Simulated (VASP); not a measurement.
TaH, 2 atoms in the cell. Symmetry: Cmmm, No. 65, orthorhombic system. Conventional cell: a = 3.267 Å, b = 4.446 Å, c = 3.825 Å, α = 90.00°, β = 90.00°, γ = 90.00°. Within 3.3 Å of Ta (site symmetry mmm) lie 8 H at 2.52 to 2.93 Å and 6 Ta at 2.76 to 3.27 Å. Within 3.3 Å of H (site symmetry mmm) lie 8 Ta at 2.52 to 2.93 Å and 6 H at 2.76 to 3.27 Å. The cell was generated, and may not be a known phase.

```yaml
Program: VASP 6.6.1
Task: relaxation of cell and atoms
Functional: PBE
Potentials_or_basis: VASP PAW PBE potentials, release 64 (Ta_pv, H)
Cutoff: 500 eV
k_mesh: 7 × 7 × 5
Occupations: gaussian, width 0.2 eV
Spin: no spin polarisation
Dipole_correction: no
Further_INCAR_settings: ALGO = Normal; EDIFF = 1e-07; IBRION = 2; EDIFFG = -0.08; NSW = 36; ISIF = 3
```

Potentials or basis: VASP PAW PBE potentials, release 64 (Ta_pv, H).

Run with:

```bash
$ cat potpaw_PBE.64/Ta_pv/POTCAR potpaw_PBE.64/H/POTCAR > POTCAR
$ mpirun -np 1 vasp_std > vasp.out
```

Hardware: 1 thread of Intel Xeon 8481C, with other jobs on the host.

**Question.** How long does it take, and how much memory?

**Answer.** Run time: 69 s on 1 thread of Intel Xeon 8481C, on a shared host, peak memory 0.15 GiB. Counts: scf iterations 128, k points 48, ion steps 14.
